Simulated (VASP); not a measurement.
Wanted: the native input for a VASP 6.6.1 run.

```yaml
Task: single point
Functional: LDA
Potentials_or_basis: VASP PAW LDA potentials, release 64 (Ga_d)
Cutoff: 500 eV
k_mesh: 16 × 16 × 9
Occupations: fermi-dirac, width 0.05 eV
Spin: no spin polarisation
Dipole_correction: no
Further_INCAR_settings: ALGO = Normal; EDIFF = 1e-06; NBANDS = 20
```

The structure of Ga lies in POSCAR:

```
Ga
1.0
    2.4055547792      0.0000000000      0.0000000000
   -1.2027773896      2.0832715490      0.0000000000
    0.0000000000      0.0000000000      3.9797712972
Ga
2
Direct
    0.3333333333      0.6666666667      0.2500000000
    0.6666666667      0.3333333333      0.7500000000
```

This isn't the form of Ga at room conditions, which is orthorhombic.

These files were run (other wordings do the same):

INCAR

```
  PREC = Accurate
  ENCUT = 500
  EDIFF = 1E-6
  ISMEAR = -1
  SIGMA = 0.05
  LREAL = F
  LASPH = T
  NELM = 120
  ALGO = Normal
  ISIF = 2
  LWAVE = F
  LCHARG = F
  GGA = CA
  NBANDS = 20
  GGA_COMPAT = F
```

KPOINTS

```
regular mesh
0
Gamma
  16 16 9
```

Potentials or basis: VASP PAW LDA potentials, release 64 (Ga_d).

Run with:

```sh
$ cat potpaw_LDA.64/Ga_d/POTCAR > POTCAR
$ mpirun -np 1 vasp_std > vasp.out
```

Results of the run:

| Item | Value |
| --- | --- |
| Pressure | 132.7 GPa |
| Band gap on the k mesh | zero (bands 13 and 14 overlap by 9.19 eV) |

Caveat: the cell stands under pressure.

Run time: 32 s on 1 thread of Intel(R) Xeon(R) Processor (Emerald Rapids), with other jobs on the host, peak memory 0.15 GiB.
